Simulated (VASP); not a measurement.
Runs of VASP 6.6.1 on CsBr. The structure is that of space group Pm-3m (No. 221), or close to it. The cells are those of the table. 

| cell | k mesh | smearing | gap on the mesh (eV) | pressure (GPa) |
| --- | --- | --- | --- | --- |
| a = 4.451 Å, 2 atoms | 6 × 6 × 6 | gaussian 0.02 eV | (a) | -1.5 |
| a = 4.620 Å, 2 atoms | 6 × 6 × 6 | gaussian 0.02 eV | 3.62 | -2.0 |
| a = 4.620 Å, 2 atoms | 4 × 4 × 4 | gaussian 0.1 eV | 3.62 | -2.0 |
| a = 4.432 Å, 2 atoms | 6 × 6 × 6 | gaussian 0.02 eV | 3.97 | -1.4 |

Alike in all rows: task single point; level PBEsol; potentials or basis VASP PAW PBE potentials, release 64 (Cs_sv, Br); no spin polarisation; cutoff (eV) 500.

Task: Estimate the missing entries.

Result: (a) 3.93.

Caveats: the PAW data sets were made with another functional, which shifts forces and pressure a little; spin-orbit coupling is left out, which moves the levels of the heavy elements.

A k mesh can miss the band edges, and the runs leave out spin-orbit coupling on Br, Cs.

Time and hardware: 4 timed runs behind this (PBEsol single point; inputs of 2 atoms) took 20 to 43 s of wall time each, on one MPI rank of AMD EPYC 9R14 (Zen 4) or Intel Xeon 8259CL. Launch command: `mpirun -np 1 vasp_std > vasp.out`. The hosts were shared with other jobs, which can slow a run.
